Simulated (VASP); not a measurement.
# NiO (Pmma) in VASP: single point with PBE

Aim: the single point of NiO with PBE.

Everything below comes from runs of VASP 6.6.1. Logs are shortened: lines on timing, memory, paths and dates and some standing lists are left out, and cuts for length are marked.

### Step 1. The cell of the first run

Symmetry: Pmma, No. 51, orthorhombic system. The conventional cell has a = 4.940 Å, b = 2.643 Å, c = 3.596 Å, α = 90.00°, β = 90.00°, γ = 90.00°. Within 2.5 Å of Ni (site symmetry 2/m) lie 4 O at 1.91 Å and 2 Ni at 2.47 Å. O (site symmetry mm2) has 4 Ni at 1.91 Å within 2.5 Å.

### Step 2. Single point, PBE, collinear spin, ferromagnetic start

File INCAR:

```
SYSTEM = NiO
PREC = Accurate
ENCUT = 700
EDIFF = 1E-6
ISMEAR = 0
SIGMA = 0.1
LREAL = .False.
LASPH = .True.
NELM = 200
ALGO = Normal
ISIF = 2
LWAVE = .False.
LCHARG = .True.
ISPIN = 2
MAGMOM = 2 2 0 0
LORBIT = 11
LMAXMIX = 4
GGA = PE
LELF = .True.
LVHAR = .True.
NBANDS = 36
GGA_COMPAT = .False.
```

File KPOINTS:

```
Automatic mesh
0
Gamma
  4 6 6
  0 0 0
```

File POSCAR:

```
NiO
1.0
    4.9397455510      0.0000000000      0.0000000000
    0.0000000000      2.6429907451      0.0000000000
    0.0000000000      0.0000000000      3.5957545586
Ni O
2 2
Direct
    0.0000000000      0.0000000000      0.0000000000
    0.5000000000      0.0000000000      0.0000000000
    0.7500000000      0.5000000000      0.1726196112
    0.2500000000      0.5000000000      0.8273803888
```

Potentials or basis: VASP PAW PBE potentials, release 64 (Ni_sv_GW, O).

Launch:

```console
$ cat potpaw_PBE.64/Ni_sv_GW/POTCAR potpaw_PBE.64/O/POTCAR > POTCAR
$ mpirun -np 1 vasp_std > vasp.out
```

OUTCAR:

```text
SYSTEM = NiO
   PREC = Accurate
   ENCUT = 700
   EDIFF = 1E-6
   ISMEAR = 0
   LREAL = .False.
   LASPH = .True.
   NELM = 200
   ISIF = 2
   ISPIN = 2
   LORBIT = 11
   GGA = PE

 ion  position               nearest neighbor table
   1  0.000  0.000  0.000-   3 1.91   4 1.91   3 1.91   4 1.91   2 2.47   2 2.47
   2  0.500  0.000  0.000-   3 1.91   4 1.91   3 1.91   4 1.91   1 2.47   1 2.47
   3  0.750  0.500  0.173-   1 1.91   2 1.91   1 1.91   2 1.91
   4  0.250  0.500  0.827-   1 1.91   2 1.91   1 1.91   2 1.91

  LATTYP: Found a simple orthorhombic cell.
 ALAT       =     2.6429907451
 B/A-ratio  =     1.3604870033
 C/A-ratio  =     1.8689984292

  Lattice vectors:

 A1 = (   0.0000000000,   2.6429907451,   0.0000000000)
 A2 = (   0.0000000000,   0.0000000000,   3.5957545586)
 A3 = (   4.9397455510,   0.0000000000,   0.0000000000)

Analysis of symmetry for initial positions (statically):
=====================================================================
 Subroutine PRICEL returns:
 Original cell was already a primitive cell.

 Routine SETGRP: Setting up the symmetry group for a
 simple orthorhombic supercell.

 Subroutine GETGRP returns: Found  8 space group operations
 (whereof  4 operations were pure point group operations)
 out of a pool of  8 trial point group operations.

The static configuration has the point symmetry C_2h.
 The point group associated with its full space group is D_2h.

Analysis of symmetry for dynamics (positions and initial velocities):
=====================================================================
 Subroutine PRICEL returns:
 Original cell was already a primitive cell.

 Routine SETGRP: Setting up the symmetry group for a
 simple orthorhombic supercell.

 Subroutine GETGRP returns: Found  8 space group operations
 (whereof  4 operations were pure point group operations)
 out of a pool of  8 trial point group operations.

The dynamic configuration has the point symmetry C_2h.
 The point group associated with its full space group is D_2h.

Analysis of structural, dynamic, and magnetic symmetry:
=====================================================================
 Subroutine PRICEL returns:
 Original cell was already a primitive cell.

 Routine SETGRP: Setting up the symmetry group for a
 simple orthorhombic supercell.

 Subroutine GETGRP returns: Found  8 space group operations
 (whereof  4 operations were pure point group operations)
 out of a pool of  8 trial point group operations.

The overall configuration has the point symmetry C_2h.
 The point group associated with its full space group is D_2h.

 Subroutine INISYM returns: Found  8 space group operations
 (whereof  4 operations are pure point group operations),
 and found     1 'primitive' translations

----------------------------------------------------------------------------------------

                                     Primitive cell

  volume of cell :      46.9451

  direct lattice vectors                    reciprocal lattice vectors
     4.939745551  0.000000000  0.000000000     0.202439577  0.000000000  0.000000000
     0.000000000  2.642990745  0.000000000     0.000000000  0.378359251  0.000000000
     0.000000000  0.000000000  3.595754559     0.000000000  0.000000000  0.278105745

  length of vectors
     4.939745551  2.642990745  3.595754559     0.202439577  0.378359251  0.278105745

  position of ions in fractional coordinates (direct lattice)
     0.000000000  0.000000000  0.000000000
     0.500000000  0.000000000  0.000000000
     0.750000000  0.500000000  0.172619611
     0.250000000  0.500000000  0.827380389

  ion indices of the primitive-cell ions
   primitive index   ion index
                 1           1
                 2           2
                 3           3
                 4           4

[... 25 lines left out ...]

 Following reciprocal coordinates:
            Coordinates               Weight
  0.000000  0.000000  0.000000      1.000000
  0.250000  0.000000  0.000000      2.000000
  0.500000  0.000000  0.000000      1.000000
  0.000000  0.166667  0.000000      2.000000
  0.250000  0.166667  0.000000      4.000000
  0.500000  0.166667  0.000000      2.000000
[... 16 lines left out ...]
  0.250000  0.500000  0.166667      4.000000
  0.500000  0.500000  0.166667      2.000000
 [... further k-points ...]
   k-points           NKPTS =     48   k-points in BZ     NKDIM =     48   number of bands    NBANDS=     36
   number of dos      NEDOS =    301   number of ions     NIONS =      4
   total plane-waves  NPLWV =  36864
   dimension x,y,z NGX =    48 NGY =   24 NGZ =   32
   dimension x,y,z NGXF=    96 NGYF=   48 NGZF=   64
   ions per type =               2   2
   NGX,Y,Z   is equivalent  to a cutoff of  16.15, 15.10, 14.79 a.u.
   NGXF,Y,Z  is equivalent  to a cutoff of  32.31, 30.19, 29.59 a.u.
 SYSTEM =  NiO
   PREC   = accura    normal or accurate (medium, high low for compatibility)
   ISTART =      0    job   : 0-new  1-cont  2-samecut
   ICHARG =      2    charge: 1-file 2-atom 10-const
   ISPIN  =      2    spin polarized calculation?
   LNONCOLLINEAR =      F non collinear calculations
   LSORBIT =      F    spin-orbit coupling
   LASPH  =      T    aspherical Exc in radial PAW
   ENCUT  =  700.0 eV  51.45 Ry    7.17 a.u.  10.66  5.70  7.76*2*pi/ulx,y,z
   NELM   =    200;   NELMIN=  2; NELMDL= -5     # of ELM steps
   EDIFF  = 0.1E-05   stopping-criterion for ELM
   LREAL  =      F    real-space projection
   EDIFFG = 0.1E-04   stopping-criterion for IOM
   NSW    =      0    number of steps for IOM
   IBRION =     -1    ionic relax: 0-MD 1-quasi-New 2-CG
   NFREE  =      0    steps in history (QN), initial steepest desc. (CG)
   ISIF   =      2    stress and relaxation
   ISYM   =      2    0-nonsym 1-usesym 2-fastsym
   POTIM  = 0.5000    time-step for ionic-motion
   TEBEG  =    0.0;   TEEND  =   0.0 temperature during run
   PSTRESS=    0.0 pullay stress
   NELECT =      48.0000    total number of electrons
   NUPDOWN=      -1.0000    fix difference up-down
   EMIN   =  10.00;   EMAX   =-10.00  energy-range for DOS
   EFERMI =   0.00;   METHOD = LEGACY
   ISMEAR =     0;   SIGMA  =   0.10  broadening in eV -4-tet -1-fermi 0-gaus
   EFERMI_NEDOS =   21; number of points for ismear=-14 and -15
   IALGO  =     38    algorithm
   IMIX   =      4    mixing-type and parameters
     AMIX     =   0.40;   BMIX     =  1.00
     AMIX_MAG =   1.60;   BMIX_MAG =  1.00
  volume/ion in A,a.u.               =      11.74        79.20
  Fermi-wavevector in a.u.,A,eV,Ry     =   1.649270  3.116669 37.009103  2.720092
  Thomas-Fermi vector in A             =   2.738418
   LORBIT       =     11    0 simple, 1 ext, 2 COOP (PROOUT), +10 PAW based schemes
   GGA     = PE    functional components
   LHFCALC =     F    Hartree Fock is set to
   AEXX    =    0.0000 exact exchange contribution
   IVDW    =     0    specifies the selected vdW correction
   LEPSILON=     F    determine dielectric tensor
   LRPA    =     F    only Hartree local field effects (RPA)
 spin polarized calculation
 Gauss-broadening in eV      SIGMA  =   0.10
  energy-cutoff  :      700.00
  volume of cell :       46.95
 maximum number of plane-waves:      2002
 NGX is ok and might be reduce to    48

 number of electron      47.9999979 magnetization      -0.0009244

 number of electron      47.9999979 magnetization       0.0012118

 Free energy of the ion-electron system (eV)
  ---------------------------------------------------
  ext. energy  EPLUGINS =         0.00000000
  ---------------------------------------------------
  free energy    TOTEN  =       -24.89309487 eV

  energy without entropy =      -24.88268528  energy(sigma->0) =      -24.88789008

 E-fermi :   3.8243     XC(G=0): -11.0856

 val. band max:        3.8076606989   @ k =   0.0000   0.0000   0.3333
 cond. band min:       3.8566387500   @ k =   0.2500   0.0000   0.1667
 fundamental gap:      0.0489780510
 Fermi energy:         3.8242813230

 spin component 1

 k-point     1 :       0.0000    0.0000    0.0000
  band No.  band energies     occupation
      1     -99.3633      1.00000
      2     -99.3502      1.00000
      3     -60.2168      1.00000
      4     -60.0925      1.00000
      5     -60.0246      1.00000
      6     -60.0110      1.00000
[... 925 lines left out ...]
     35      20.4616      0.00000
     36      20.4616      0.00000

 [... further k-points ...]

 spin component 2

 k-point     1 :       0.0000    0.0000    0.0000
  band No.  band energies     occupation
      1     -99.3628      1.00000
      2     -99.3496      1.00000
      3     -60.2162      1.00000
      4     -60.0919      1.00000
      5     -60.0243      1.00000
      6     -60.0107      1.00000
[... 925 lines left out ...]
     35      20.4616      0.00000
     36      20.4616      0.00000

 [... further k-points ...]

------------------------ aborting loop because EDIFF is reached ----------------------------------------

  FORCE on cell =-STRESS in cart. coord.  units (eV):
  Direction    XX          YY          ZZ          XY          YZ          ZX
  --------------------------------------------------------------------------------------
  -------------------------------------------------------------------------------------
  Total       -0.0252393     -0.0218295     -0.1182171      0.0000000      0.0000000      0.0000000
  in kB       -0.8613844     -0.7450142     -4.0346014      0.0000000      0.0000000      0.0000000
  external PRESSURE =      -1.8803333 kB  Pullay stress =       0.0000000 kB

 VOLUME and BASIS-vectors are now :
 -----------------------------------------------------------------------------
  energy-cutoff  :      700.00
  volume of cell :       46.95
      direct lattice vectors                 reciprocal lattice vectors
     4.939745551  0.000000000  0.000000000     0.202439577  0.000000000  0.000000000
     0.000000000  2.642990745  0.000000000     0.000000000  0.378359251  0.000000000
     0.000000000  0.000000000  3.595754559     0.000000000  0.000000000  0.278105745

 POSITION                                       TOTAL-FORCE (eV/Angst)
 -----------------------------------------------------------------------------------
      0.00000      0.00000      0.00000         0.000000      0.000000      0.000000
      2.46987      0.00000      0.00000         0.000000      0.000000      0.000000
      3.70481      1.32150      0.62070        -0.000000      0.000000      0.016270
      1.23494      1.32150      2.97506         0.000000      0.000000     -0.016270
 -----------------------------------------------------------------------------------
    total drift:                                0.000000      0.000000      0.000000

  FREE ENERGIE OF THE ION-ELECTRON SYSTEM (eV)
  ---------------------------------------------------
  free  energy   TOTEN  =       -24.8930948678 eV

  energy  without entropy=      -24.8826852847  energy(sigma->0) =      -24.88789008

 total charge

# of ion       s       p       d       f       tot
--------------------------------------------------
    1        2.191   6.270   7.843   0.014  16.318
    2        2.191   6.270   7.843   0.014  16.318
    3        1.562   3.403   0.000   0.000   4.965
    4        1.562   3.403   0.000   0.000   4.965
--------------------------------------------------
tot          7.506  19.346  15.686   0.029  42.568

 magnetization (x)

# of ion       s       p       d       f       tot
--------------------------------------------------
    1        0.000  -0.000   0.000  -0.000   0.000
    2        0.000  -0.000   0.000  -0.000   0.000
    3       -0.000   0.000   0.000   0.000   0.000
    4       -0.000   0.000   0.000   0.000   0.000
--------------------------------------------------
tot         -0.000   0.000   0.001  -0.000   0.001
```

It took 8.5 min on 1 thread of Intel Xeon Platinum 8259CL at 2.50GHz (Skylake/Cascade Lake), shared host; peak memory 0.35 GiB.

Results:

```yaml
Free_energy: -24.8931 eV
Pressure: -0.2 GPa
Largest_force: 0.016 eV/Å
Band_gap_on_the_k_mesh: zero (filled and empty bands overlap)
Net_moment: 0.00 μB per cell
Valence_electrons_inside_the_program's_atomic_spheres: Ni 16.32; O 4.96
```

Forces on the atoms (eV/Å):
```
Ni   0.000  0.000  0.000
Ni   0.000  0.000  0.000
O    0.000  0.000  0.016
O    0.000  0.000 -0.016
```

Levels at points of the mesh, in eV from the Fermi level:
Spin up:
```tsv
k point	band 21	band 22	band 23	band 24	band 25	band 26	band 27	band 28
(0.00, 0.00, 0.00)	-0.98	-0.98	-0.68	0.11	0.22	2.31	2.64	4.75
(0.50, 0.00, 0.00)	-0.83	-0.83	-0.25	-0.25	0.80	0.80	4.53	4.53
(0.00, 0.50, 0.00)	-1.02	-0.72	-0.63	-0.45	0.83	2.24	7.06	7.93
(0.50, 0.50, 0.00)	-0.76	-0.76	-0.61	-0.61	1.08	1.08	7.10	7.10
(0.00, 0.00, 0.50)	-1.04	-0.70	-0.62	-0.04	0.35	2.30	4.98	5.38
(0.50, 0.00, 0.50)	-0.81	-0.81	-0.32	-0.32	0.83	0.83	5.83	5.83
(0.00, 0.50, 0.50)	-0.82	-0.54	-0.44	-0.36	0.82	2.17	4.55	8.92
(0.50, 0.50, 0.50)	-0.64	-0.64	-0.39	-0.39	1.24	1.24	5.54	5.54
```
Spin down:
```tsv
k point	band 21	band 22	band 23	band 24	band 25	band 26	band 27	band 28
(0.00, 0.00, 0.00)	-0.98	-0.98	-0.67	0.11	0.22	2.31	2.64	4.75
(0.50, 0.00, 0.00)	-0.83	-0.83	-0.25	-0.25	0.80	0.80	4.53	4.53
(0.00, 0.50, 0.00)	-1.02	-0.72	-0.63	-0.45	0.83	2.24	7.06	7.93
(0.50, 0.50, 0.00)	-0.76	-0.76	-0.61	-0.61	1.08	1.08	7.10	7.10
(0.00, 0.00, 0.50)	-1.04	-0.70	-0.62	-0.04	0.35	2.30	4.98	5.38
(0.50, 0.00, 0.50)	-0.81	-0.81	-0.32	-0.32	0.83	0.83	5.83	5.83
(0.00, 0.50, 0.50)	-0.82	-0.54	-0.44	-0.36	0.82	2.17	4.55	8.92
(0.50, 0.50, 0.50)	-0.64	-0.64	-0.39	-0.39	1.24	1.24	5.54	5.54
```

Caveat: the k points lie up to 0.40 Å⁻¹ apart; the moments typed at the start vanished in this run; semilocal functionals often make such compounds metallic where correlation or magnetic order opens a gap, which also shifts bond lengths.

The gap in the log of VASP goes by the Fermi energy; the results here count the filled bands.